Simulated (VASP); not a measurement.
# TeW (Pm-3m) in VASP: relaxation of cell and atoms with PBE

Aim: the relaxation of cell and atoms of TeW with PBE.

Everything below comes from runs of VASP 6.6.1. Logs are shortened: lines on timing, memory, paths and dates and some standing lists are left out, and cuts for length are marked.

### 1 The cell of the first run

It takes space group Pm-3m (No. 221, cubic). The conventional cell has a = 3.905 Å, b = 3.905 Å, c = 3.905 Å, α = 90.00°, β = 90.00°, γ = 90.00°. Within 4.4 Å of Te (site symmetry m-3m) lie 8 W at 3.38 Å and 6 Te at 3.91 Å. Within 4.4 Å of W (site symmetry m-3m) lie 8 Te at 3.38 Å and 6 W at 3.91 Å.

The cell was generated, and may not be a known phase.

### 2 Relaxation of cell and atoms, PBE

INCAR reads:

```
SYSTEM = TeW
PREC = Accurate
ENCUT = 500
EDIFF = 1E-7
ISMEAR = 0
SIGMA = 0.2
LREAL = .False.
LASPH = .True.
NELM = 120
ALGO = Normal
ISIF = 3
LWAVE = .False.
LCHARG = .False.
GGA = PE
IBRION = 2
NSW = 36
EDIFFG = -0.08
GGA_COMPAT = .False.
NELMIN = 4
```

KPOINTS reads:

```
regular mesh
0
Gamma
  5 5 5
  0 0 0
```

POSCAR reads:

```
TeW
1.0
    3.9050363000      0.0000000000      0.0000000000
    0.0000000000      3.9050363000      0.0000000000
    0.0000000000      0.0000000000      3.9050363000
Te W
1 1
Direct
    0.5000000000      0.5000000000      0.5000000000
    0.0000000000      0.0000000000      0.0000000000
```

Potentials or basis: VASP PAW PBE potentials, release 64 (Te, W_sv).

Started as:

```bash
$ cat potpaw_PBE.64/Te/POTCAR potpaw_PBE.64/W_sv/POTCAR > POTCAR
$ mpirun -np 1 vasp_std > vasp.out
```

OUTCAR:

```text
SYSTEM = TeW
   PREC = Accurate
   ENCUT = 500
   EDIFF = 1E-7
   ISMEAR = 0
   LREAL = .False.
   LASPH = .True.
   NELM = 120
   ISIF = 3
   GGA = PE
   IBRION = 2
   NSW = 36
   EDIFFG = -0.08
   NELMIN = 4

 ion  position               nearest neighbor table
   1  0.500  0.500  0.500-   2 3.38   2 3.38   2 3.38   2 3.38   2 3.38   2 3.38   2 3.38   2 3.38

   2  0.000  0.000  0.000-   1 3.38   1 3.38   1 3.38   1 3.38   1 3.38   1 3.38   1 3.38   1 3.38

  LATTYP: Found a simple cubic cell.
 ALAT       =     3.9050363000

  Lattice vectors:

 A1 = (   3.9050363000,   0.0000000000,   0.0000000000)
 A2 = (   0.0000000000,   3.9050363000,   0.0000000000)
 A3 = (   0.0000000000,   0.0000000000,   3.9050363000)

Analysis of symmetry for initial positions (statically):
=====================================================================
 Subroutine PRICEL returns:
 Original cell was already a primitive cell.

 Routine SETGRP: Setting up the symmetry group for a
 simple cubic supercell.

 Subroutine GETGRP returns: Found 48 space group operations
 (whereof 48 operations were pure point group operations)
 out of a pool of 48 trial point group operations.

The static configuration has the point symmetry O_h .

Analysis of symmetry for dynamics (positions and initial velocities):
=====================================================================
 Subroutine PRICEL returns:
 Original cell was already a primitive cell.

 Routine SETGRP: Setting up the symmetry group for a
 simple cubic supercell.

 Subroutine GETGRP returns: Found 48 space group operations
 (whereof 48 operations were pure point group operations)
 out of a pool of 48 trial point group operations.

The dynamic configuration has the point symmetry O_h .

 Subroutine INISYM returns: Found 48 space group operations
 (whereof 48 operations are pure point group operations),
 and found     1 'primitive' translations

----------------------------------------------------------------------------------------

                                     Primitive cell

  volume of cell :      59.5491

  direct lattice vectors                    reciprocal lattice vectors
     3.905036300  0.000000000  0.000000000     0.256079566  0.000000000  0.000000000
     0.000000000  3.905036300  0.000000000     0.000000000  0.256079566  0.000000000
     0.000000000  0.000000000  3.905036300     0.000000000  0.000000000  0.256079566

  length of vectors
     3.905036300  3.905036300  3.905036300     0.256079566  0.256079566  0.256079566

  position of ions in fractional coordinates (direct lattice)
     0.500000000  0.500000000  0.500000000
     0.000000000  0.000000000  0.000000000

  ion indices of the primitive-cell ions
   primitive index   ion index
[... 56 lines left out ...]
   LASPH  =      T    aspherical Exc in radial PAW
   ENCUT  =  500.0 eV  36.75 Ry    6.06 a.u.   7.12  7.12  7.12*2*pi/ulx,y,z
   NELM   =    120;   NELMIN=  4; NELMDL= -5     # of ELM steps
   EDIFF  = 0.1E-06   stopping-criterion for ELM
   LREAL  =      F    real-space projection
   EDIFFG = -.8E-01   stopping-criterion for IOM
   NSW    =     36    number of steps for IOM
   IBRION =      2    ionic relax: 0-MD 1-quasi-New 2-CG
   NFREE  =      1    steps in history (QN), initial steepest desc. (CG)
   ISIF   =      3    stress and relaxation
   ISYM   =      2    0-nonsym 1-usesym 2-fastsym
   POTIM  = 0.5000    time-step for ionic-motion
   TEBEG  =    0.0;   TEEND  =   0.0 temperature during run
   PSTRESS=    0.0 pullay stress
   NELECT =      20.0000    total number of electrons
   NUPDOWN=      -1.0000    fix difference up-down
   EMIN   =  10.00;   EMAX   =-10.00  energy-range for DOS
   EFERMI =   0.00;   METHOD = LEGACY
   ISMEAR =     0;   SIGMA  =   0.20  broadening in eV -4-tet -1-fermi 0-gaus
   EFERMI_NEDOS =   21; number of points for ismear=-14 and -15
   IALGO  =     38    algorithm
   IMIX   =      4    mixing-type and parameters
     AMIX     =   0.40;   BMIX     =  1.00
     AMIX_MAG =   1.60;   BMIX_MAG =  1.00
  volume/ion in A,a.u.               =      29.77       200.93
  Fermi-wavevector in a.u.,A,eV,Ry     =   1.137958  2.150430 17.618858  1.294950
  Thomas-Fermi vector in A             =   2.274663
   LORBIT       =      0    0 simple, 1 ext, 2 COOP (PROOUT), +10 PAW based schemes
   GGA     = PE    functional components
   LHFCALC =     F    Hartree Fock is set to
   AEXX    =    0.0000 exact exchange contribution
   IVDW    =     0    specifies the selected vdW correction
   LEPSILON=     F    determine dielectric tensor
   LRPA    =     F    only Hartree local field effects (RPA)
 conjugate gradient relaxation of ions
 non-spin polarized calculation
 Gauss-broadening in eV      SIGMA  =   0.20
  energy-cutoff  :      500.00
  volume of cell :       59.55
 maximum number of plane-waves:      1523
   NGX = 15   NGY = 15   NGZ = 15

--------------------------------------- Ionic step        1  -------------------------------------------

 number of electron      19.9999996 magnetization

 Free energy of the ion-electron system (eV)
  ---------------------------------------------------
  ext. energy  EPLUGINS =         0.00000000
  ---------------------------------------------------
  free energy    TOTEN  =       -11.72044683 eV

  energy without entropy =      -11.60574641  energy(sigma->0) =      -11.66309662

 E-fermi :   6.0004     XC(G=0): -10.1219

 val. band max:        5.9583517283   @ k =   0.2000   0.2000   0.0000
 cond. band min:       6.0384346996   @ k =   0.4000   0.2000   0.2000
 fundamental gap:      0.0800829714
 Fermi energy:         6.0003978891

 k-point     1 :       0.0000    0.0000    0.0000
  band No.  band energies     occupation
      1     -68.7435      2.00000
      2     -32.8240      2.00000
      3     -32.8240      2.00000
      4     -32.8240      2.00000
      5      -6.1442      2.00000
      6       4.4820      2.00000
      7       4.4820      2.00000
      8       4.8187      2.00000
      9       4.8187      2.00000
     10       4.8187      2.00000
     11       5.1488      2.00000
     12       6.3062      0.03061
     13       6.3062      0.03061
     14       6.3062      0.03061
[... 294 lines left out ...]
--------------------------------------- Ionic step        5  -------------------------------------------

 number of electron      19.9999998 magnetization

 Free energy of the ion-electron system (eV)
  ---------------------------------------------------
  ext. energy  EPLUGINS =         0.00000000
  ---------------------------------------------------
  free energy    TOTEN  =       -14.54089560 eV

  energy without entropy =      -14.49710859  energy(sigma->0) =      -14.51900209

 E-fermi :  12.2469     XC(G=0): -12.4030

 val. band max:       12.2159126672   @ k =   0.2000   0.2000   0.0000
 cond. band min:      12.3671509209   @ k =   0.4000   0.4000   0.4000
 fundamental gap:      0.1512382537
 Fermi energy:        12.2468719369

 k-point     1 :       0.0000    0.0000    0.0000
  band No.  band energies     occupation
      1     -62.0016      2.00000
      2     -26.1757      2.00000
      3     -26.1757      2.00000
      4     -26.1757      2.00000
      5      -3.1156      2.00000
      6       8.8206      2.00000
      7       8.8206      2.00000
      8      10.8764      2.00000
      9      10.8764      2.00000
     10      10.8764      2.00000
     11      12.8362      0.00003
     12      12.8362      0.00003
     13      12.8362      0.00003
     14      14.7357      0.00000
[... 180 lines left out ...]
  FREE ENERGIE OF THE ION-ELECTRON SYSTEM (eV)
  ---------------------------------------------------
  free  energy   TOTEN  =       -14.5408955989 eV

  energy  without entropy=      -14.4971085883  energy(sigma->0) =      -14.51900209

 reached required accuracy - stopping structural energy minimisation
```

OSZICAR:

```text
N       E                     dE             d eps       ncg     rms          rms(c)
DAV:   1     0.116198196709E+03    0.11620E+03   -0.96866E+03   288   0.131E+03
DAV:   2    -0.827539500182E+01   -0.12447E+03   -0.12284E+03   346   0.315E+02
DAV:   3    -0.126292721409E+02   -0.43539E+01   -0.42663E+01   364   0.543E+01
[... 56 lines left out ...]
DAV:   3    -0.145412701706E+02    0.16527E-02   -0.25847E-03   298   0.425E-01    0.141E-01
DAV:   4    -0.145408798528E+02    0.39032E-03   -0.11903E-03   292   0.308E-01    0.116E-01
DAV:   5    -0.145408883270E+02   -0.84742E-05   -0.37535E-05   322   0.616E-02    0.798E-02
DAV:   6    -0.145408955451E+02   -0.72181E-05   -0.15101E-05   292   0.372E-02    0.663E-03
DAV:   7    -0.145408955989E+02   -0.53807E-07   -0.75919E-07   328   0.743E-03
   5 F= -.14540896E+02 E0= -.14519002E+02  d E =-.282045E+01
```

It took 31 s on 1 thread of AMD EPYC 7R13 (Zen 3), shared host; peak memory 0.14 GiB.

What came out:

```
Free energy                           : -14.5409 eV
Relaxed volume                        : 18.59 Å³/atom
Relaxed cell                          : a = 3.338 Å, b = 3.338 Å, c = 3.338 Å, α = 90.00°, β = 90.00°, γ = 90.00°
Space group after relaxing (to 0.1 Å) : Pm-3m (No. 221)
Energy gained by relaxing             : 1410.2 meV/atom
Ionic steps                           : 5
Pressure after relaxing               : 0.2 GPa
Band gap on the k mesh                : zero (bands 10 and 11 overlap by 1.17 eV)
```

Step by step:
| step | energy change (eV) | largest force (eV/Å) | pressure (GPa) | volume (Å³) |
| --- | --- | --- | --- | --- |
| 1 | 0.0000 | 0.0000 | -24.37 | 59.55 |
| 2 | -0.8748 | 0.0000 | 91.42 | 28.43 |
| 3 | -2.8075 | 0.0000 | -4.24 | 38.18 |
| 4 | -2.8189 | 0.0000 | -1.52 | 37.56 |
| 5 | -2.8204 | 0.0000 | 0.22 | 37.18 |

Final structure:
```
CELL_PARAMETERS angstrom
3.33773 0.00000 0.00000
0.00000 3.33773 0.00000
0.00000 0.00000 3.33773
ATOMIC_POSITIONS crystal
Te 0.50000 0.50000 0.50000
W 0.00000 0.00000 0.00000
```

Levels at points of the mesh, in eV from the Fermi level:
| k point | band 6 | band 7 | band 8 | band 9 | band 10 | band 11 | band 12 | band 13 | band 14 |
| --- | --- | --- | --- | --- | --- | --- | --- | --- | --- |
| (0.00, 0.00, 0.00) | -3.43 | -3.43 | -1.37 | -1.37 | -1.37 | 0.59 | 0.59 | 0.59 | 2.49 |

Caveat: the volume moved by over 15 % at a fixed basis, so the end points are rough; spin-orbit coupling is left out, which moves the levels of the heavy elements.

The gap in the log of VASP goes by the Fermi energy; the results here count the filled bands.